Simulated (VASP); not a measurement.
MgH2: single point with PBE

The system is MgH2.

```
CELL_PARAMETERS angstrom
-1.96264 1.96264 4.89995
1.96264 -1.96264 4.89995
1.96264 1.96264 -4.89995
ATOMIC_POSITIONS crystal
Mg 0.00000 0.00000 0.00000
Mg 0.75000 0.25000 0.50000
H 0.79257 0.79257 0.00000
H 0.95743 0.45743 0.50000
H 0.54257 0.04257 0.50000
H 0.20743 0.20743 0.00000
```

```
Program                : VASP 6.6.1
Task                   : single point
Functional             : PBE
Potentials or basis    : VASP PAW PBE potentials, release 64 (Mg, H)
Cutoff                 : 520 eV
k mesh                 : 8 × 8 × 8
Occupations            : gaussian, width 0.02 eV
Spin                   : no spin polarisation
Dipole correction      : no
Further INCAR settings : ALGO = Normal; EDIFF = 1e-06; NBANDS = 13
```

The pressure is -3.7 GPa. The band gap on the k mesh is 3.22 eV (least direct gap 4.51 eV).

Forces in eV/Å, atoms in the order of the input:
```
Mg   0.000  0.000  0.000
Mg   0.000  0.000  0.000
H    0.000  0.000  0.002
H    0.000  0.000 -0.002
H    0.000  0.000  0.002
H    0.000  0.000 -0.002
```

Stress tensor (GPa, compression positive):
```
-3.68  0.00  0.00
 0.00 -3.68  0.00
 0.00  0.00 -3.77
```

Levels at points of the mesh, in eV from the valence-band top:
```csv
k point,band 1,band 2,band 3,band 4,band 5,band 6,band 7,band 8,band 9
"(0.00, 0.00, 0.00)",-6.28,-2.02,-1.64,0.00,4.80,6.26,6.26,6.78,6.78
"(0.50, 0.00, 0.00)",-4.53,-3.34,-2.35,-0.80,3.93,6.39,6.75,7.04,8.55
"(0.50, 0.50, 0.00)",-2.76,-2.76,-2.32,-2.32,3.45,3.45,5.64,5.64,6.94
"(0.50, 0.50, 0.50)",-4.97,-4.97,-0.26,-0.26,5.12,5.12,8.35,8.35,9.57
```

It took 110 s on 1 thread of Intel Xeon 8481C, with other jobs on the host, peak memory 0.27 GiB.

Caveat: the cell stands under tension. A k mesh can miss the band edges.
